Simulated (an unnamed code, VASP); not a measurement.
## Two plane-wave programs on Sr2Tl

```xyz
6
Lattice="-3.3452 3.3452 6.2955 3.3452 -3.3452 6.2955 3.3452 3.3452 -6.2955" Properties=species:S:1:pos:R:3 pbc="T T T"
Sr    0.0000    0.0000    3.3848
Sr    0.0000    3.3452    6.5325
Sr    0.0000    3.3452   -0.2371
Sr    0.0000    0.0000    9.2061
Tl    0.0000    0.0000    0.0000
Tl    0.0000    3.3452    3.1477
```

Alike in both runs: functional PBE; k mesh 4 × 4 × 4; occupations gaussian, width 0.1 eV; no spin polarisation.

The unnamed code relaxed the structure, and its values are those at the end. VASP's run is a single point on that final structure, the one shown.

|  | VASP | unnamed code |
| --- | --- | --- |
| version | VASP 6.6.1 | unnamed code |
| potentials or method | VASP PAW PBE potentials, release 64 (Sr_sv, Tl_d) | scalar-relativistic, plane waves, PAW |
| plane-wave cutoff (eV) | 520 | 420 |
| valence electrons in the cell | 66 | 66 |

|  | VASP | unnamed code | unnamed code less VASP |
| --- | --- | --- | --- |
| gap on the k mesh at the Fermi level (eV) | none | none | - |
| pressure (GPa) | 0.1 | 0.1 | 0.00 |
| rms of the force components (eV/Å) | 0.005 | 0.004 | -0.0012 |

A gap of «none» marks a metal or a gap that the smearing closes. With one functional, cell and mesh, what is left measures potentials, basis and numerics.

Neither program's run includes spin-orbit coupling.

Run times:

|  | unnamed code | VASP |
| --- | --- | --- |
| wall time | 89 s | not given |
| run on | 1 thread | 1 core |
| processor | Arm Neoverse V1 | AMD EPYC 9R45 (Zen 5) |
| launch command | `dft run input.yaml --threads 1 --pin off --max-ram 2560MiB --backend cpu --events-out ev --progress --plain --runs-dir out` | `mpirun -np 1 vasp_std > vasp.out` |

Each time is that of a single run on a host shared with other jobs, which can slow it. The unnamed code's time covers its whole relaxation, of 11 steps. The unnamed code was a development build.
